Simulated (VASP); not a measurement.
# AgBr (rocksalt type) (Fm-3m) in VASP: single point with PBE+U

Aim: the single point of AgBr (rocksalt type) with PBE+U.

Everything below comes from runs of VASP 6.6.1. Logs are shortened: lines on timing, memory, paths and dates and some standing lists are left out, and cuts for length are marked.

## Step 1: The cell of the first run

The structure is cubic, space group Fm-3m (No. 225). Conventional cell: a = 5.511 Å, b = 5.511 Å, c = 5.511 Å, α = 90.00°, β = 90.00°, γ = 90.00°. Ag (site symmetry m-3m) has 6 Br at 2.76 Å within 3.6 Å. Br (site symmetry m-3m) has 6 Ag at 2.76 Å within 3.6 Å.

## Step 2: Single point, PBE+U

INCAR reads:

```
SYSTEM = AgBr
PREC = Accurate ; ENCUT = 500
EDIFF = 1E-6 ; ISMEAR = -1
SIGMA = 0.08 ; LREAL = .False.
LASPH = .True. ; NELM = 200
ALGO = Normal ; ISIF = 2
LWAVE = .False. ; LCHARG = .False.
LMAXMIX = 4 ; LDAU = .True.
LDAUTYPE = 2 ; LDAUL = 2 -1
LDAUU = 6 0 ; LDAUJ = 0 0
LDAUPRINT = 1 ; GGA = PE
ISYM = 0 ; NBANDS = 16
GGA_COMPAT = .False. ; KPAR = 4
```

KPOINTS reads:

```
Automatic mesh
0
Gamma
  14 14 14
  0.5 0.5 0.5
```

POSCAR reads:

```
AgBr
1.0
    0.0000000000      2.7555540564      2.7555540564
    2.7555540564      0.0000000000      2.7555540564
    2.7555540564      2.7555540564      0.0000000000
Ag Br
1 1
Direct
    0.0000000000      0.0000000000      0.0000000000
    0.5000000000      0.5000000000      0.5000000000
```

Potentials or basis: VASP PAW PBE potentials, release 64 (Ag, Br).

Started as:

```sh
$ cat potpaw_PBE.64/Ag/POTCAR potpaw_PBE.64/Br/POTCAR > POTCAR
$ mpirun -np 4 vasp_std > vasp.out
```

OUTCAR:

```text
SYSTEM = AgBr
   PREC = Accurate
   ENCUT = 500
   EDIFF = 1E-6
   ISMEAR = -1
   LREAL = .False.
   LASPH = .True.
   NELM = 200
   ISIF = 2
   GGA = PE
   ISYM = 0

 ion  position               nearest neighbor table
   1  0.000  0.000  0.000-   2 2.76   2 2.76   2 2.76   2 2.76   2 2.76   2 2.76
   2  0.500  0.500  0.500-   1 2.76   1 2.76   1 2.76   1 2.76   1 2.76   1 2.76

IMPORTANT INFORMATION: All symmetrisations will be switched off!
NOSYMM: (Re-)initialisation of all symmetry stuff for point group C_1.

----------------------------------------------------------------------------------------

                                     Primitive cell

  volume of cell :      41.8463

  direct lattice vectors                    reciprocal lattice vectors
     0.000000000  2.755554056  2.755554056    -0.181451712  0.181451712  0.181451712
     2.755554056  0.000000000  2.755554056     0.181451712 -0.181451712  0.181451712
     2.755554056  2.755554056  0.000000000     0.181451712  0.181451712 -0.181451712

  length of vectors
     3.896941918  3.896941918  3.896941918     0.314283584  0.314283584  0.314283584

  position of ions in fractional coordinates (direct lattice)
     0.000000000  0.000000000  0.000000000
     0.500000000  0.500000000  0.500000000

  ion indices of the primitive-cell ions
   primitive index   ion index
                 1           1
                 2           2

----------------------------------------------------------------------------------------

 KPOINTS: Automatic mesh

Automatic generation of k-mesh.
 Grid dimensions read from file:
 generate k-points for:   14   14   14

 Generating k-lattice:

  Cartesian coordinates                     Fractional coordinates (reciprocal lattice)
    -0.012960837  0.012960837  0.012960837     0.071428571  0.000000000  0.000000000
     0.012960837 -0.012960837  0.012960837     0.000000000  0.071428571  0.000000000
     0.012960837  0.012960837 -0.012960837     0.000000000  0.000000000  0.071428571

  Length of vectors
     0.022448827  0.022448827  0.022448827

  Shift w.r.t. Gamma in fractional coordinates (k-lattice)
     0.500000000  0.500000000  0.500000000

 Subroutine IBZKPT returns following result:
 ===========================================

 Found   5488 irreducible k-points:

 Following reciprocal coordinates:
            Coordinates               Weight
  0.035714  0.035714  0.035714      2.000000
  0.035714  0.000000  0.000000      2.000000
  0.000000  0.000000 -0.035714      2.000000
  0.000000  0.035714  0.000000      2.000000
  0.107143  0.035714  0.035714      2.000000
  0.035714  0.107143  0.035714      2.000000
[... 16 lines left out ...]
  0.000000  0.142857 -0.035714      2.000000
  0.142857  0.000000 -0.035714      2.000000
 [... further k-points ...]
   k-points           NKPTS =   5488   k-points in BZ     NKDIM =   5488   number of bands    NBANDS=     16
   number of dos      NEDOS =    301   number of ions     NIONS =      2
   total plane-waves  NPLWV =  21952
   dimension x,y,z NGX =    28 NGY =   28 NGZ =   28
   dimension x,y,z NGXF=    56 NGYF=   56 NGZF=   56
   ions per type =               1   1
   NGX,Y,Z   is equivalent  to a cutoff of  11.94, 11.94, 11.94 a.u.
   NGXF,Y,Z  is equivalent  to a cutoff of  23.89, 23.89, 23.89 a.u.
 SYSTEM =  AgBr
   PREC   = accura    normal or accurate (medium, high low for compatibility)
   ISTART =      0    job   : 0-new  1-cont  2-samecut
   ICHARG =      2    charge: 1-file 2-atom 10-const
   ISPIN  =      1    spin polarized calculation?
   LNONCOLLINEAR =      F non collinear calculations
   LSORBIT =      F    spin-orbit coupling
   LASPH  =      T    aspherical Exc in radial PAW
   ENCUT  =  500.0 eV  36.75 Ry    6.06 a.u.   7.11  7.11  7.11*2*pi/ulx,y,z
   NELM   =    200;   NELMIN=  2; NELMDL= -5     # of ELM steps
   EDIFF  = 0.1E-05   stopping-criterion for ELM
   LREAL  =      F    real-space projection
   EDIFFG = 0.1E-04   stopping-criterion for IOM
   NSW    =      0    number of steps for IOM
   IBRION =     -1    ionic relax: 0-MD 1-quasi-New 2-CG
   NFREE  =      0    steps in history (QN), initial steepest desc. (CG)
   ISIF   =      2    stress and relaxation
   ISYM   =      0    0-nonsym 1-usesym 2-fastsym
   POTIM  = 0.5000    time-step for ionic-motion
   TEBEG  =    0.0;   TEEND  =   0.0 temperature during run
   PSTRESS=    0.0 pullay stress
   NELECT =      18.0000    total number of electrons
   NUPDOWN=      -1.0000    fix difference up-down
   EMIN   =  10.00;   EMAX   =-10.00  energy-range for DOS
   EFERMI =   0.00;   METHOD = LEGACY
   ISMEAR =    -1;   SIGMA  =   0.08  broadening in eV -4-tet -1-fermi 0-gaus
   EFERMI_NEDOS =   21; number of points for ismear=-14 and -15
   IALGO  =     38    algorithm
   IMIX   =      4    mixing-type and parameters
     AMIX     =   0.40;   BMIX     =  1.00
     AMIX_MAG =   1.60;   BMIX_MAG =  1.00
  volume/ion in A,a.u.               =      20.92       141.20
  Fermi-wavevector in a.u.,A,eV,Ry     =   1.235796  2.335316 20.778700  1.527191
  Thomas-Fermi vector in A             =   2.370431
   LORBIT       =      0    0 simple, 1 ext, 2 COOP (PROOUT), +10 PAW based schemes
 LDA+U is selected, type is set to LDAUTYPE =  2
   angular momentum for each species LDAUL =     2   -1
   U (eV)           for each species LDAUU =   6.0  0.0
   J (eV)           for each species LDAUJ =   0.0  0.0
   GGA     = PE    functional components
   LHFCALC =     F    Hartree Fock is set to
   AEXX    =    0.0000 exact exchange contribution
   IVDW    =     0    specifies the selected vdW correction
   LEPSILON=     F    determine dielectric tensor
   LRPA    =     F    only Hartree local field effects (RPA)
 non-spin polarized calculation
  energy-cutoff  :      500.00
  volume of cell :       41.85
 maximum number of plane-waves:      1073
   NGX = 15   NGY = 15   NGZ = 15

atom =   1  type =  1  l = 2

 onsite density matrix

spin component  1

  0.9566  0.0000 -0.0000  0.0000  0.0000
  0.0000  0.9566 -0.0000  0.0000 -0.0000
 -0.0000 -0.0000  0.9776  0.0000  0.0000
  0.0000  0.0000  0.0000  0.9566  0.0000
  0.0000 -0.0000  0.0000  0.0000  0.9776

spin component  2

  0.9566  0.0000 -0.0000  0.0000  0.0000
  0.0000  0.9566 -0.0000  0.0000 -0.0000
 -0.0000 -0.0000  0.9776  0.0000  0.0000
  0.0000  0.0000  0.0000  0.9566  0.0000
  0.0000 -0.0000  0.0000  0.0000  0.9776

 occupancies and eigenvectors

  o =  0.9566  v =  0.7039 -0.3569  0.0000 -0.6142 -0.0000  0.0000  0.0000  0.0000  0.0000  0.0000      0.0000  0.0000  0.0000  0.0000  0.0000  0.0000  0.0000  0.0000  0.0000  0.0000
  o =  0.9566  v =  0.0000  0.0000  0.0000  0.0000  0.0000  0.7039 -0.3569  0.0000 -0.6142 -0.0000      0.0000  0.0000  0.0000  0.0000  0.0000  0.0000  0.0000  0.0000  0.0000  0.0000
  o =  0.9566  v = -0.0823  0.8179  0.0000 -0.5695  0.0000  0.0000  0.0000  0.0000  0.0000  0.0000      0.0000  0.0000  0.0000  0.0000  0.0000  0.0000  0.0000  0.0000  0.0000  0.0000
  o =  0.9566  v =  0.0000  0.0000  0.0000  0.0000  0.0000 -0.0823  0.8179  0.0000 -0.5695  0.0000      0.0000  0.0000  0.0000  0.0000  0.0000  0.0000  0.0000  0.0000  0.0000  0.0000
  o =  0.9566  v = -0.7056 -0.4514 -0.0000 -0.5463 -0.0000  0.0000  0.0000  0.0000  0.0000  0.0000      0.0000  0.0000  0.0000  0.0000  0.0000  0.0000  0.0000  0.0000  0.0000  0.0000
  o =  0.9566  v =  0.0000  0.0000  0.0000  0.0000  0.0000 -0.7056 -0.4514 -0.0000 -0.5463 -0.0000      0.0000  0.0000  0.0000  0.0000  0.0000  0.0000  0.0000  0.0000  0.0000  0.0000
  o =  0.9776  v =  0.0000 -0.0000 -0.7782  0.0000  0.6280  0.0000  0.0000  0.0000  0.0000  0.0000      0.0000  0.0000  0.0000  0.0000  0.0000  0.0000  0.0000  0.0000  0.0000  0.0000
  o =  0.9776  v =  0.0000  0.0000  0.0000  0.0000  0.0000  0.0000 -0.0000 -0.7782  0.0000  0.6280      0.0000  0.0000  0.0000  0.0000  0.0000  0.0000  0.0000  0.0000  0.0000  0.0000
  o =  0.9776  v =  0.0000  0.0000  0.0000  0.0000  0.0000 -0.0000 -0.0000  0.6280  0.0000  0.7782      0.0000  0.0000  0.0000  0.0000  0.0000  0.0000  0.0000  0.0000  0.0000  0.0000
  o =  0.9776  v = -0.0000 -0.0000  0.6280  0.0000  0.7782  0.0000  0.0000  0.0000  0.0000  0.0000      0.0000  0.0000  0.0000  0.0000  0.0000  0.0000  0.0000  0.0000  0.0000  0.0000

 number of electron      17.9999995 magnetization

 Free energy of the ion-electron system (eV)
  ---------------------------------------------------
  ext. energy  EPLUGINS =         0.00000000
  ---------------------------------------------------
  free energy    TOTEN  =        -3.39946167 eV

  energy without entropy =       -3.39946141  energy(sigma->0) =       -3.39946154

 E-fermi :   5.3596     XC(G=0): -10.4187

 val. band max:        4.2867375236   @ k =   0.4286   0.4643   0.4286
 cond. band min:       6.1240885079   @ k =   0.0357   0.0357   0.0357
 fundamental gap:      1.8373509843
 Fermi energy:         5.3595889869

 k-point     1 :       0.0357    0.0357    0.0357
  band No.  band energies     occupation
      1     -10.7695      2.00000
      2      -0.4228      2.00000
      3      -0.4228      2.00000
      4      -0.2708      2.00000
      5      -0.2628      2.00000
      6      -0.2628      2.00000
[... 8 lines left out ...]
     15      17.1754      0.00000
     16      17.1754      0.00000

 k-point     2 :       0.0357    0.0000    0.0000
  band No.  band energies     occupation
      1     -10.7695      2.00000
      2      -0.4228      2.00000
      3      -0.4228      2.00000
      4      -0.2708      2.00000
      5      -0.2628      2.00000
      6      -0.2628      2.00000
[... 8 lines left out ...]
     15      17.1754      0.00000
     16      17.1754      0.00000

 k-point     3 :       0.0000    0.0000   -0.0357
  band No.  band energies     occupation
      1     -10.7695      2.00000
      2      -0.4228      2.00000
      3      -0.4228      2.00000
      4      -0.2708      2.00000
      5      -0.2628      2.00000
      6      -0.2628      2.00000
[... 8 lines left out ...]
     15      17.1754      0.00000
     16      17.1754      0.00000
[... 362 lines left out ...]
 k-point    23 :       0.0000    0.1429   -0.0357
  band No.  band energies     occupation
      1     -10.6465      2.00000
      2      -0.7163      2.00000
      3      -0.6333      2.00000
      4      -0.4002      2.00000
      5      -0.2107      2.00000
      6      -0.2013      2.00000
[... 8 lines left out ...]
     15      16.4168      0.00000
     16      16.9187      0.00000

 k-point    24 :       0.1429    0.0000   -0.0357
  band No.  band energies     occupation
      1     -10.6465      2.00000
      2      -0.7163      2.00000
      3      -0.6333      2.00000
      4      -0.4002      2.00000
      5      -0.2107      2.00000
      6      -0.2013      2.00000
[... 8 lines left out ...]
     15      16.4168      0.00000
     16      16.9187      0.00000

 [... further k-points ...]

------------------------ aborting loop because EDIFF is reached ----------------------------------------

  FORCE on cell =-STRESS in cart. coord.  units (eV):
  Direction    XX          YY          ZZ          XY          YZ          ZX
  --------------------------------------------------------------------------------------
  -------------------------------------------------------------------------------------
  Total        2.4938759      2.4938759      2.4938765      0.0000018      0.0000018      0.0000017
  in kB       95.4835652     95.4835648     95.4835853      0.0000697      0.0000674      0.0000659
  external PRESSURE =      95.4835718 kB  Pullay stress =       0.0000000 kB

 VOLUME and BASIS-vectors are now :
 -----------------------------------------------------------------------------
  energy-cutoff  :      500.00
  volume of cell :       41.85
      direct lattice vectors                 reciprocal lattice vectors
     0.000000000  2.755554056  2.755554056    -0.181451712  0.181451712  0.181451712
     2.755554056  0.000000000  2.755554056     0.181451712 -0.181451712  0.181451712
     2.755554056  2.755554056  0.000000000     0.181451712  0.181451712 -0.181451712

 POSITION                                       TOTAL-FORCE (eV/Angst)
 -----------------------------------------------------------------------------------
      0.00000      0.00000      0.00000         0.000000      0.000000     -0.000000
      2.75555      2.75555      2.75555        -0.000000     -0.000000      0.000000
 -----------------------------------------------------------------------------------
    total drift:                                0.000000      0.000000     -0.000000

  FREE ENERGIE OF THE ION-ELECTRON SYSTEM (eV)
  ---------------------------------------------------
  free  energy   TOTEN  =        -3.3994616742 eV

  energy  without entropy=       -3.3994614140  energy(sigma->0) =       -3.39946154
```

It took 4.9 min on 4 MPI ranks of Intel Xeon 6975P-C (Granite Rapids), shared host; peak memory 3.2 GiB.

Results:

```
Free energy            : -3.3995 eV
Pressure               : 9.5 GPa
Band gap on the k mesh : 1.84 eV (least direct gap 3.33 eV)
```

Levels at points of the mesh, in eV from the valence-band top:
```tsv
k point	band 5	band 6	band 7	band 8	band 9	band 10	band 11	band 12	band 13	band 14
(0.04, 0.04, 0.04)	-4.55	-4.55	-1.59	-1.49	-1.49	1.84	10.17	10.35	10.35	11.96
```

Eigenvalues of the final occupation matrices:
```tsv
site	spin	trace	eigenvalues
site 1 d	1	4.83	0.96 0.96 0.96 0.98 0.98
site 1 d	2	4.83	0.96 0.96 0.96 0.98 0.98
```

Caveat: the cell stands under pressure; a shifted mesh leaves out Γ, where band edges can lie. A k mesh can miss the band edges.
